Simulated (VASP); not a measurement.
# BaGaSiCl (Pmmm) in VASP: relaxation of cell and atoms with PBE

Aim: the relaxation of cell and atoms of BaGaSiCl with PBE.

Everything below comes from runs of VASP 6.6.1. Logs are shortened: lines on timing, memory, paths and dates and some standing lists are left out, and cuts for length are marked.

## 1. The cell of the first run

The structure is orthorhombic, space group Pmmm (No. 47). The conventional cell has a = 3.995 Å, b = 4.475 Å, c = 6.602 Å, α = 90.00°, β = 90.00°, γ = 90.00°. Ba (site symmetry mmm) has 2 Cl at 3.30 Å and 4 Ga at 3.86 Å and 4 Si at 3.99 Å and 2 Ba at 4.00 Å within 4.3 Å. Ga (site symmetry mmm) has 2 Cl at 2.00 Å within 2.6 Å. Within 3.0 Å of Si (site symmetry mmm) lie 2 Cl at 2.24 Å and 4 Ga at 3.00 Å. Cl (site symmetry mmm) has 2 Ga at 2.00 Å and 2 Si at 2.24 Å within 2.6 Å.

The cell was generated, and may not be a known phase.

## 2. Relaxation of cell and atoms, PBE

INCAR

```
SYSTEM = BaGaSiCl
  PREC = Accurate
  ENCUT = 500
  EDIFF = 1E-7
  ISMEAR = 0
  SIGMA = 0.15
  LREAL = .FALSE.
  LASPH = .TRUE.
  NELM = 120
  ALGO = Normal
  ISIF = 3
  LWAVE = .FALSE.
  LCHARG = .FALSE.
  GGA = PE
  IBRION = 2
  NSW = 36
  EDIFFG = -0.08
  GGA_COMPAT = .FALSE.
  NELMIN = 4
```

KPOINTS

```
Automatic mesh
0
G
  4 3 2
  0 0 0
```

POSCAR

```
BaGaSiCl
1.0
    3.9954873700      0.0000000000      0.0000000000
    0.0000000000      4.4753742400      0.0000000000
    0.0000000000      0.0000000000      6.6015282500
Ba Ga Si Cl
1 1 1 1
Direct
    0.0000000000      0.0000000000      0.5000000000
    0.5000000000      0.0000000000      0.0000000000
    0.0000000000      0.5000000000      0.0000000000
    0.0000000000      0.0000000000      0.0000000000
```

Potentials or basis: VASP PAW PBE potentials, release 64 (Ba_sv, Ga_d, Si, Cl).

The run is started by

```console
$ cat potpaw_PBE.64/Ba_sv/POTCAR potpaw_PBE.64/Ga_d/POTCAR potpaw_PBE.64/Si/POTCAR potpaw_PBE.64/Cl/POTCAR > POTCAR
$ mpirun -np 1 vasp_std > vasp.out
```

OUTCAR:

```text
SYSTEM = BaGaSiCl
   PREC = Accurate
   ENCUT = 500
   EDIFF = 1E-7
   ISMEAR = 0
   LREAL = .FALSE.
   LASPH = .TRUE.
   NELM = 120
   ISIF = 3
   GGA = PE
   IBRION = 2
   NSW = 36
   EDIFFG = -0.08
   NELMIN = 4

 ion  position               nearest neighbor table
   1  0.000  0.000  0.500-   4 3.30   4 3.30
   2  0.500  0.000  0.000-   4 2.00   4 2.00   3 3.00   3 3.00   3 3.00   3 3.00
   3  0.000  0.500  0.000-   4 2.24   4 2.24   2 3.00   2 3.00   2 3.00   2 3.00
   4  0.000  0.000  0.000-   2 2.00   2 2.00   3 2.24   3 2.24   1 3.30   1 3.30

  LATTYP: Found a simple orthorhombic cell.
 ALAT       =     3.9954873700
 B/A-ratio  =     1.1201072174
 C/A-ratio  =     1.6522460563

  Lattice vectors:

 A1 = (   3.9954873700,   0.0000000000,   0.0000000000)
 A2 = (   0.0000000000,   4.4753742400,   0.0000000000)
 A3 = (   0.0000000000,   0.0000000000,   6.6015282500)

Analysis of symmetry for initial positions (statically):
=====================================================================
 Subroutine PRICEL returns:
 Original cell was already a primitive cell.

 Routine SETGRP: Setting up the symmetry group for a
 simple orthorhombic supercell.

 Subroutine GETGRP returns: Found  8 space group operations
 (whereof  8 operations were pure point group operations)
 out of a pool of  8 trial point group operations.

The static configuration has the point symmetry D_2h.

Analysis of symmetry for dynamics (positions and initial velocities):
=====================================================================
 Subroutine PRICEL returns:
 Original cell was already a primitive cell.

 Routine SETGRP: Setting up the symmetry group for a
 simple orthorhombic supercell.

 Subroutine GETGRP returns: Found  8 space group operations
 (whereof  8 operations were pure point group operations)
 out of a pool of  8 trial point group operations.

The dynamic configuration has the point symmetry D_2h.

 Subroutine INISYM returns: Found  8 space group operations
 (whereof  8 operations are pure point group operations),
 and found     1 'primitive' translations

----------------------------------------------------------------------------------------

                                     Primitive cell

  volume of cell :     118.0439

  direct lattice vectors                    reciprocal lattice vectors
     3.995487370  0.000000000  0.000000000     0.250282358  0.000000000  0.000000000
     0.000000000  4.475374240  0.000000000     0.000000000  0.223445001  0.000000000
     0.000000000  0.000000000  6.601528250     0.000000000  0.000000000  0.151480076

  length of vectors
     3.995487370  4.475374240  6.601528250     0.250282358  0.223445001  0.151480076

  position of ions in fractional coordinates (direct lattice)
     0.000000000  0.000000000  0.500000000
     0.500000000  0.000000000  0.000000000
     0.000000000  0.500000000  0.000000000
     0.000000000  0.000000000  0.000000000

  ion indices of the primitive-cell ions
   primitive index   ion index
                 1           1
                 2           2
                 3           3
                 4           4

----------------------------------------------------------------------------------------

 KPOINTS: Automatic mesh

Automatic generation of k-mesh.
 Grid dimensions read from file:
 generate k-points for:    4    3    2

 Generating k-lattice:

  Cartesian coordinates                     Fractional coordinates (reciprocal lattice)
     0.062570589  0.000000000  0.000000000     0.250000000  0.000000000  0.000000000
     0.000000000  0.074481667  0.000000000     0.000000000  0.333333333  0.000000000
     0.000000000  0.000000000  0.075740038     0.000000000  0.000000000  0.500000000

  Length of vectors
     0.062570589  0.074481667  0.075740038

  Shift w.r.t. Gamma in fractional coordinates (k-lattice)
     0.000000000  0.000000000  0.000000000

 Subroutine IBZKPT returns following result:
 ===========================================

 Found     12 irreducible k-points:

 Following reciprocal coordinates:
            Coordinates               Weight
  0.000000  0.000000  0.000000      1.000000
  0.250000  0.000000  0.000000      2.000000
  0.500000  0.000000  0.000000      1.000000
  0.000000  0.333333  0.000000      2.000000
  0.250000  0.333333  0.000000      4.000000
  0.500000  0.333333  0.000000      2.000000
  0.000000  0.000000  0.500000      1.000000
  0.250000  0.000000  0.500000      2.000000
  0.500000  0.000000  0.500000      1.000000
  0.000000  0.333333  0.500000      2.000000
  0.250000  0.333333  0.500000      4.000000
  0.500000  0.333333  0.500000      2.000000
   k-points           NKPTS =     12   k-points in BZ     NKDIM =     12   number of bands    NBANDS=     21
   number of dos      NEDOS =    301   number of ions     NIONS =      4
   total plane-waves  NPLWV =  51840
   dimension x,y,z NGX =    30 NGY =   36 NGZ =   48
   dimension x,y,z NGXF=    60 NGYF=   72 NGZF=   96
   ions per type =               1   1   1   1
   NGX,Y,Z   is equivalent  to a cutoff of  12.48, 13.37, 12.09 a.u.
   NGXF,Y,Z  is equivalent  to a cutoff of  24.97, 26.75, 24.18 a.u.
 SYSTEM =  BaGaSiCl
   PREC   = accura    normal or accurate (medium, high low for compatibility)
   ISTART =      0    job   : 0-new  1-cont  2-samecut
   ICHARG =      2    charge: 1-file 2-atom 10-const
   ISPIN  =      1    spin polarized calculation?
   LNONCOLLINEAR =      F non collinear calculations
   LSORBIT =      F    spin-orbit coupling
   LASPH  =      T    aspherical Exc in radial PAW
   ENCUT  =  500.0 eV  36.75 Ry    6.06 a.u.   7.28  8.16 12.04*2*pi/ulx,y,z
   NELM   =    120;   NELMIN=  4; NELMDL= -5     # of ELM steps
   EDIFF  = 0.1E-06   stopping-criterion for ELM
   LREAL  =      F    real-space projection
   EDIFFG = -.8E-01   stopping-criterion for IOM
   NSW    =     36    number of steps for IOM
   IBRION =      2    ionic relax: 0-MD 1-quasi-New 2-CG
   NFREE  =      1    steps in history (QN), initial steepest desc. (CG)
   ISIF   =      3    stress and relaxation
   ISYM   =      2    0-nonsym 1-usesym 2-fastsym
   POTIM  = 0.5000    time-step for ionic-motion
   TEBEG  =    0.0;   TEEND  =   0.0 temperature during run
   PSTRESS=    0.0 pullay stress
   NELECT =      34.0000    total number of electrons
   NUPDOWN=      -1.0000    fix difference up-down
   EMIN   =  10.00;   EMAX   =-10.00  energy-range for DOS
   EFERMI =   0.00;   METHOD = LEGACY
   ISMEAR =     0;   SIGMA  =   0.15  broadening in eV -4-tet -1-fermi 0-gaus
   EFERMI_NEDOS =   21; number of points for ismear=-14 and -15
   IALGO  =     38    algorithm
   IMIX   =      4    mixing-type and parameters
     AMIX     =   0.40;   BMIX     =  1.00
     AMIX_MAG =   1.60;   BMIX_MAG =  1.00
  volume/ion in A,a.u.               =      29.51       199.15
  Fermi-wavevector in a.u.,A,eV,Ry     =   1.081152  2.043080 15.903698  1.168889
  Thomas-Fermi vector in A             =   2.217161
   LORBIT       =      0    0 simple, 1 ext, 2 COOP (PROOUT), +10 PAW based schemes
   GGA     = PE    functional components
   LHFCALC =     F    Hartree Fock is set to
   AEXX    =    0.0000 exact exchange contribution
   IVDW    =     0    specifies the selected vdW correction
   LEPSILON=     F    determine dielectric tensor
   LRPA    =     F    only Hartree local field effects (RPA)
 conjugate gradient relaxation of ions
 non-spin polarized calculation
 Gauss-broadening in eV      SIGMA  =   0.15
  energy-cutoff  :      500.00
  volume of cell :      118.04
 maximum number of plane-waves:      3018
 NGX is ok and might be reduce to    30

--------------------------------------- Ionic step        1  -------------------------------------------

 number of electron      34.0000000 magnetization

 Free energy of the ion-electron system (eV)
  ---------------------------------------------------
  ext. energy  EPLUGINS =         0.00000000
  ---------------------------------------------------
  free energy    TOTEN  =        -7.37422178 eV

  energy without entropy =       -7.34760832  energy(sigma->0) =       -7.36091505

------------------------ aborting loop because EDIFF is reached ----------------------------------------

  FORCE on cell =-STRESS in cart. coord.  units (eV):
  Direction    XX          YY          ZZ          XY          YZ          ZX
  --------------------------------------------------------------------------------------
  -------------------------------------------------------------------------------------
  Total       28.5701161      9.3510154     -4.8558821      0.0000000      0.0000000      0.0000000
  in kB      387.7742637    126.9187386    -65.9075413      0.0000000      0.0000000      0.0000000
  external PRESSURE =     149.5951537 kB  Pullay stress =       0.0000000 kB

 VOLUME and BASIS-vectors are now :
 -----------------------------------------------------------------------------
  energy-cutoff  :      500.00
  volume of cell :      118.04
      direct lattice vectors                 reciprocal lattice vectors
     3.995487370  0.000000000  0.000000000     0.250282358  0.000000000  0.000000000
     0.000000000  4.475374240  0.000000000     0.000000000  0.223445001  0.000000000
     0.000000000  0.000000000  6.601528250     0.000000000  0.000000000  0.151480076
[... 267 lines left out ...]
 POSITION                                       TOTAL-FORCE (eV/Angst)
 -----------------------------------------------------------------------------------
      0.00000      0.00000      2.93665        -0.000000      0.000000      0.000000
      2.79240      4.89975      0.00000         0.000000      0.000000      0.000000
      5.58481      2.44987      0.00000         0.000000      0.000000      0.000000
      0.00000      0.00000      0.00000        -0.000000      0.000000      0.000000
 -----------------------------------------------------------------------------------
    total drift:                                0.000000      0.000000      0.000000

  FREE ENERGIE OF THE ION-ELECTRON SYSTEM (eV)
  ---------------------------------------------------
  free  energy   TOTEN  =       -11.5931032714 eV

  energy  without entropy=      -11.5466208207  energy(sigma->0) =      -11.56986205

--------------------------------------- Ionic step        9  -------------------------------------------

 number of electron      34.0000015 magnetization

 Free energy of the ion-electron system (eV)
  ---------------------------------------------------
  ext. energy  EPLUGINS =         0.00000000
  ---------------------------------------------------
  free energy    TOTEN  =       -11.59644113 eV

  energy without entropy =      -11.54999090  energy(sigma->0) =      -11.57321601

 E-fermi :   1.9171     XC(G=0):  -7.4864

 val. band max:        1.8786980855   @ k =   0.2500   0.3333   0.5000
 cond. band min:       1.9764620418   @ k =   0.5000   0.3333   0.5000
 fundamental gap:      0.0977639562
 Fermi energy:         1.9170875799

 k-point     1 :       0.0000    0.0000    0.0000
  band No.  band energies     occupation
      1     -26.9052      2.00000
      2     -16.1218      2.00000
      3     -13.2598      2.00000
      4     -13.2430      2.00000
      5     -13.2174      2.00000
      6     -13.1630      2.00000
[... 13 lines left out ...]
     20       3.5670      0.00000
     21       3.7254      0.00000
[... 284 lines left out ...]
 POSITION                                       TOTAL-FORCE (eV/Angst)
 -----------------------------------------------------------------------------------
      5.58386      4.85917      2.94663         0.000000      0.000000      0.000000
      2.79193     -0.00000      0.00000        -0.000000      0.000000      0.000000
      0.00000      2.42958      0.00000        -0.000000      0.000000      0.000000
      5.58386      4.85917      0.00000         0.000000      0.000000      0.000000
 -----------------------------------------------------------------------------------
    total drift:                                0.000000      0.000000      0.000000

  FREE ENERGIE OF THE ION-ELECTRON SYSTEM (eV)
  ---------------------------------------------------
  free  energy   TOTEN  =       -11.5964411298 eV

  energy  without entropy=      -11.5499908992  energy(sigma->0) =      -11.57321601

 reached required accuracy - stopping structural energy minimisation
```

Wall time 3.2 min (1 thread of Intel Xeon (Emerald Rapids), shared host); peak memory 0.25 GiB.

Results:

```yaml
Free_energy: -11.5964 eV
Relaxed_volume: 39.98 Å³/atom
Relaxed_cell: a = 5.584 Å, b = 4.859 Å, c = 5.893 Å, α = 90.00°, β = 90.00°, γ = 90.00°
Space_group_after_relaxing_to_0.1_Å: Pmmm (No. 47)
Energy_gained_by_relaxing: 1055.6 meV/atom
Ionic_steps: 9
Pressure_after_relaxing: 0.0 GPa
Band_gap_on_the_k_mesh: zero (bands 17 and 18 overlap by 0.77 eV)
```

Stress tensor (GPa, compression positive):
```
-0.04  0.00  0.00
 0.00 -0.04  0.00
 0.00  0.00  0.09
```

The path:
```tsv
step	energy change (eV)	largest force (eV/Å)	pressure (GPa)	volume (Å³)
1	0.0000	0.0000	14.96	118.04
2	-4.0796	0.0000	-1.06	166.28
3	-4.0993	0.0000	-1.31	168.95
4	-4.1061	0.0000	-1.71	174.32
5	-4.1083	0.0000	-1.57	172.22
6	-4.2157	0.0000	-0.39	162.67
7	-4.2189	0.0000	-0.11	160.94
8	-4.2189	0.0000	-0.07	160.72
9	-4.2222	0.0000	0.00	159.90
```

Final structure:
```xyz
4
Lattice="5.5839 0.0000 0.0000 0.0000 4.8592 0.0000 0.0000 0.0000 5.8933" Properties=species:S:1:pos:R:3 pbc="T T T"
Ba    5.5839    4.8592    2.9466
Ga    2.7919    0.0000    0.0000
Si    0.0000    2.4296    0.0000
Cl    5.5839    4.8592    0.0000
```

Caveat: the k points lie up to 0.53 Å⁻¹ apart in the final cell, too coarse for converged energies and pressures of a metal; the volume moved by over 15 % at a fixed basis, so the end points are rough; spin-orbit coupling is left out, which moves the levels of the heavy elements.

The gap in the log of VASP goes by the Fermi energy; the results here count the filled bands.